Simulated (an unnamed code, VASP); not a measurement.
# Two plane-wave programs on Si8N

File INCAR:

```
SYSTEM = Si8N
PREC = Accurate
ENCUT = 520
EDIFF = 1E-6
ISMEAR = 0
SIGMA = 0.15
LREAL = .False.
LASPH = .True.
NELM = 120
ALGO = Normal
ISIF = 2
LWAVE = .False.
LCHARG = .True.
GGA = PE
LELF = .True.
LVHAR = .True.
NBANDS = 28
GGA_COMPAT = .False.
```

Contents of KPOINTS:

```
Automatic mesh
0
Gamma
  6 6 6
  0 0 0
```

POSCAR

```
Si8N
1.0
    4.7218258405      2.7261474201      1.8874557466
   -4.7218258405      2.7261474201      1.8874557466
    0.0000000000     -5.4522948402      1.8874557466
Si N
8 1
Direct
    0.0198044603      0.7179030939      0.5216794332
    0.9801955397      0.2820969061      0.4783205668
    0.7140043589      0.7140043589      0.7140043589
    0.2820969061      0.4783205668      0.9801955397
    0.4783205668      0.9801955397      0.2820969061
    0.7179030939      0.5216794332      0.0198044603
    0.2859956411      0.2859956411      0.2859956411
    0.5216794332      0.0198044603      0.7179030939
    0.4679030939      0.3550127665     -0.3968622063
```

Input for the unnamed code:

```yaml
crystal:
  lattice:
    - [4.7218258405, 2.7261474201, 1.8874557466]
    - [-4.7218258405, 2.7261474201, 1.8874557466]
    - [0.0, -5.4522948402, 1.8874557466]
  atoms:
    - { symbol: Si, position: [0.0198044603, 0.7179030939, 0.5216794332] }
    - { symbol: Si, position: [0.9801955397, 0.2820969061, 0.4783205668] }
    - { symbol: Si, position: [0.7140043589, 0.7140043589, 0.7140043589] }
    - { symbol: Si, position: [0.2820969061, 0.4783205668, 0.9801955397] }
    - { symbol: Si, position: [0.4783205668, 0.9801955397, 0.2820969061] }
    - { symbol: Si, position: [0.7179030939, 0.5216794332, 0.0198044603] }
    - { symbol: Si, position: [0.2859956411, 0.2859956411, 0.2859956411] }
    - { symbol: Si, position: [0.5216794332, 0.0198044603, 0.7179030939] }
    - { symbol: "N", position: [0.4679030939, 0.3550127665, -0.3968622063] }
basis:
  ecutwfc: 420
kpoints:
  mp_grid: { grid: [6, 6, 6] }
hamiltonian:
  xc: pbe
  pseudopotentials: { kind: paw, paw: { folder: soft_1 } }
scf:
  occupations: { method: gaussian, width: 0.15 }
output:
  forces: true
  stress: true
  eigenvalues: true
```

Alike in both runs: task single point; functional PBE; k mesh 6 × 6 × 6; occupations gaussian, width 0.15 eV; no spin polarisation.

|  | VASP | unnamed code |
| --- | --- | --- |
| version | VASP 6.6.1 | unnamed code |
| potentials or method | VASP PAW PBE potentials, release 64 (Si, N) | scalar-relativistic, plane waves, PAW |
| plane-wave cutoff (eV) | 520 | 420 |
| valence electrons in the cell | 37 | 37 |

```csv
,VASP,unnamed code,unnamed code less VASP
gap on the k mesh at the Fermi level (eV),none,none,-
pressure (GPa),9.4,9.5,+0.10
"traceless stress, the component that is largest in VASP (GPa)",-5.01,-5.03,-0.019
rms of the force components (eV/Å),1.601,1.601,+0.0007
```

Atom by atom the forces differ by 0.005 eV/Å (rms over components). A gap of «none» marks a metal or a gap that the smearing closes.

How long it took:

|  | unnamed code | VASP |
| --- | --- | --- |
| wall time | 12 s | not given |
| run on | 4 threads | 1 core |
| processor | Arm Neoverse V1 | virtual AMD Turin |
| launch command | `dft run input.yaml --threads 4 --pin off --max-ram 8192MiB --backend cpu --events-out ev --progress --plain --runs-dir out` | `mpirun -np 1 vasp_std > vasp.out` |

Each time is that of a single run on a shared host, so it is rough. A run may also have computed things that aren't shown. The unnamed code was a development build. These times show the scale of the cost.
